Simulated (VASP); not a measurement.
Here is a VASP 6.6.1 calculation.

The input INCAR:

```
SYSTEM = O
PREC = Accurate
ENCUT = 520
EDIFF = 1E-8
ISMEAR = -1
SIGMA = 0.03
LREAL = .FALSE.
LASPH = .TRUE.
NELM = 100
ALGO = Normal
ISIF = 2
LWAVE = .FALSE.
LCHARG = .FALSE.
GGA = PE
LEFG = .TRUE.
NBANDS = 9
```

KPOINTS

```
Automatic mesh
0
G
  16 16 16
  0 0 0
```

Contents of POSCAR:

```
O
1.0
    0.0000000000      1.5967551540      1.5967551540
    1.5967551540      0.0000000000      1.5967551540
    1.5967551540      1.5967551540      0.0000000000
O
1
Direct
    0.0000000000      0.0000000000      0.0000000000
```

Potentials or basis: VASP PAW PBE potentials, release 64 (O).

Run with:

```console
$ cat potpaw_PBE.64/O/POTCAR > POTCAR
$ mpirun -np 1 vasp_std > vasp.out
```

Question: Predict the pressure.

Answer: -3.1 GPa.

Question: Predict the band gap on the k mesh.

Answer: Zero (band 3 reaches 3.47 eV, above the bottom of band 4 at 0.22 eV).

Caveat: without QUAD_EFG the Cq values of the log hold for a quadrupole moment of 1 mb, not for the nuclei.

The VASP run behind this took 6 s of wall time on one MPI rank of AMD EPYC 9R14 (Zen 4). The host was shared with other jobs.
